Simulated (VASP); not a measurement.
Input of a VASP 6.6.1 run:

Contents of INCAR:

```
PREC = Accurate ; ENCUT = 500
EDIFF = 1E-6 ; ISMEAR = 0
SIGMA = 0.1 ; LREAL = F
LASPH = T ; NELM = 200
ALGO = Normal ; ISIF = 2
LWAVE = F ; LCHARG = F
GGA = PE ; NBANDS = 13
GGA_COMPAT = F ; LMAXMIX = 6
```

Contents of KPOINTS:

```
regular mesh
0
Gamma
  14 14 14
```

POSCAR

```
LaH
1.0
    0.0000000000      2.6584168658      2.6584168658
    2.6584168658      0.0000000000      2.6584168658
    2.6584168658      2.6584168658      0.0000000000
La H
1 1
Direct
    0.0000000000      0.0000000000      0.0000000000
    0.5000000000      0.5000000000      0.5000000000
```

Potentials or basis: VASP PAW PBE potentials, release 64 (La, H).

Launch:

```sh
$ cat potpaw_PBE.64/La/POTCAR potpaw_PBE.64/H/POTCAR > POTCAR
$ mpirun -np 1 vasp_std > vasp.out
```

Question: What does it give for the pressure?

Answer: -1.5 GPa.

Question: What does it give for the band gap on the k mesh?

Answer: Zero (bands 6 and 7 overlap by 1.35 eV).

Caveat: spin-orbit coupling is left out, which moves the levels of the heavy elements.

The PBE single point behind this (2 atoms in its input) needed 46 s (wall time) on one MPI rank of Intel Xeon 8481C. The host was shared, so the time is rough.
